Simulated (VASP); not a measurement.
A run of VASP 6.6.1 is set up as follows.

INCAR

```
SYSTEM = C
PREC     = Accurate       ! precision mode
ENCUT    = 520            ! plane-wave cutoff, eV
EDIFF    = 1E-6           ! SCF threshold, eV
ISMEAR   = 0              ! smearing method
SIGMA    = 0.04           ! smearing width, eV
LREAL    = .FALSE.        ! projectors in reciprocal space
LASPH    = .TRUE.         ! aspherical terms in the spheres
NELM     = 120            ! most SCF steps
ALGO     = Normal         ! electronic algorithm
ISIF     = 2              ! what is computed and relaxed
LWAVE    = .FALSE.        ! write WAVECAR
LCHARG   = .FALSE.        ! write CHGCAR
LDIPOL   = .TRUE.       
IDIPOL   = 3            
DIPOL    = 0.5 0.5 0.688
GGA      = PS             ! functional
IVDW     = 13             ! dispersion correction
NBANDS   = 26             ! bands
GGA_COMPAT= .FALSE.      
NELMDL   = -8
```

File KPOINTS:

```
regular mesh
0
G
  9 9 1
  0 0 0
```

File POSCAR:

```
C
1.0
    0.0000000000      4.7503624215      0.0000000000
   -4.1139345342     -2.3751812108      0.0000000000
    0.0000000000      0.0000000000     21.3219827856
C
8
Direct
    0.1666325008      0.6665296974      0.6883026373
    0.1665638632      0.1667008325      0.6883026373
    0.6666666667      0.6666666667      0.6877097816
    0.6668036360      0.1667694701      0.6883026373
    0.3331963640      0.4999658342      0.6883026373
    0.3333333333      1.0000000000      0.6877097816
    0.8333674992      0.4998971965      0.6883026373
    0.8334361368      1.0001369693      0.6883026373
```

Potentials or basis: VASP PAW PBE potentials, release 64 (C).

The run is started by

```sh
$ cat potpaw_PBE.64/C/POTCAR > POTCAR
$ mpirun -np 1 vasp_std > vasp.out
```

**Question.** What does it give for the largest force?

**Answer.** 0.134 eV/Å.

**Question.** What does it give for the dispersion energy per atom?

**Answer.** -0.052 eV.

**Question.** Estimate the band gap on the k mesh.

**Answer.** Zero (filled and empty bands touch).

Forces on the atoms (eV/Å):
```
C   -0.062 -0.020 -0.045
C    0.014  0.064 -0.045
C    0.000  0.000  0.134
C    0.048 -0.044 -0.045
C   -0.014  0.064 -0.045
C    0.000  0.000  0.134
C   -0.048 -0.044 -0.045
C    0.062 -0.020 -0.045
```

Caveat: the PAW data sets were made with another functional, which shifts forces and pressure a little.

Cost: the PBEsol+D4 single point behind this (8 atoms in its input) took 3.8 min on one MPI rank of Intel Xeon (Emerald Rapids). The host was shared with other jobs.
